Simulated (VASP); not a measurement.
The system is Ga2BAs3.

```
CELL_PARAMETERS angstrom
4.28150 0.00000 0.00000
-2.14075 3.70789 0.00000
0.00000 0.00000 7.49485
ATOMIC_POSITIONS crystal
Ga 0.66667 0.33333 0.77397
Ga 0.66667 0.33333 0.23634
B 0.00000 0.00000 0.97134
As 0.33333 0.66667 0.01489
As 0.33333 0.66667 0.46135
As 0.00000 0.00000 0.54211
```

The cell was generated, and may not be a known phase.

```yaml
Program: VASP 6.6.1
Task: relaxation of cell and atoms
Functional: PBE
Potentials_or_basis: VASP PAW PBE potentials, release 64 (Ga_d, B, As)
Cutoff: 500 eV
k_mesh: 4 × 4 × 2
Occupations: gaussian, width 0.2 eV
Spin: no spin polarisation
```

At the start: pressure -1.4 GPa; volume 19.83 Å³/atom.

Question: How do energy, volume and symmetry change on relaxing?

Answer: Over 27 steps the energy falls by 350.7 meV/atom and the volume is 18.50 Å³/atom (-6.7 %); space group P3m1 (No. 156, to 0.1 Å) before and after.

The path:
| step | energy change (eV) | largest force (eV/Å) | pressure (GPa) | volume (Å³) |
| --- | --- | --- | --- | --- |
| 1 | 0.0000 | 0.8419 | -1.40 | 118.98 |
| 2 | -0.1827 | 1.1717 | -0.35 | 115.99 |
| 3 | -0.8060 | 1.6830 | 3.36 | 106.76 |
| 4 | -0.2333 | 1.3705 | 26.07 | 87.62 |
| 5 | -1.0328 | 1.4386 | 11.73 | 97.88 |
| 6 | -1.0680 | 1.4980 | 9.84 | 99.47 |
| 7 | -1.1126 | 1.3784 | 9.95 | 99.38 |
| 8 | -1.2236 | 1.0617 | 9.93 | 99.07 |
| 9 | -1.3579 | 1.0666 | 9.65 | 98.29 |
| 10 | -1.1510 | 1.3573 | 11.79 | 96.06 |
| 11 | -1.3754 | 0.9485 | 9.67 | 97.74 |
| 12 | -1.4967 | 0.8720 | 7.45 | 99.64 |
| 13 | -1.7112 | 0.7559 | 1.82 | 105.48 |
| 14 | -1.6158 | 1.0777 | -5.21 | 117.82 |
| 15 | -1.7475 | 0.8648 | -1.30 | 109.89 |
| 16 | -1.7481 | 0.8514 | -0.97 | 109.37 |
| 17 | -1.7756 | 0.8017 | -0.89 | 109.34 |
| 18 | -1.8492 | 0.6307 | -0.53 | 109.24 |
| 19 | -1.9554 | 0.3430 | 0.48 | 109.01 |
| 20 | -1.9604 | 1.4327 | 3.37 | 108.41 |
| 21 | -2.0016 | 0.4689 | 1.60 | 108.78 |
| 22 | -2.0053 | 0.7340 | 2.12 | 108.67 |
| 23 | -2.0408 | 0.7067 | 1.38 | 109.77 |
| 24 | -2.0697 | 0.6420 | 0.04 | 111.96 |
| 25 | -2.0871 | 0.3989 | -0.26 | 111.94 |
| 26 | -2.1005 | 0.0999 | -0.79 | 111.91 |
| 27 | -2.1045 | 0.0739 | -0.26 | 111.02 |

Final structure:
```
CELL_PARAMETERS angstrom
3.54061 0.00000 0.00000
-1.77030 3.06625 0.00000
0.00000 0.00000 10.22618
ATOMIC_POSITIONS crystal
Ga 0.66667 0.33333 0.80284
Ga 0.66667 0.33333 0.23026
B 0.00000 0.00000 0.93393
As 0.33333 0.66667 0.02502
As 0.33333 0.66667 0.43143
As 0.00000 0.00000 0.57652
```

Caveat: the k points lie up to 0.51 Å⁻¹ apart in the final cell, too coarse for converged energies and pressures of a metal; a cell axis changed by over 15 % at a fixed basis, so the end point is rough; the relaxation stopped at a loose force limit of 0.08 eV/Å, so its end isn't a converged minimum.

The PBE cell relaxation behind this (6 atoms in its input) took 12 min on one MPI rank of Intel Xeon (Emerald Rapids). Command: `mpirun -np 1 vasp_std > vasp.out`. The host was shared with other jobs, which can slow a run.
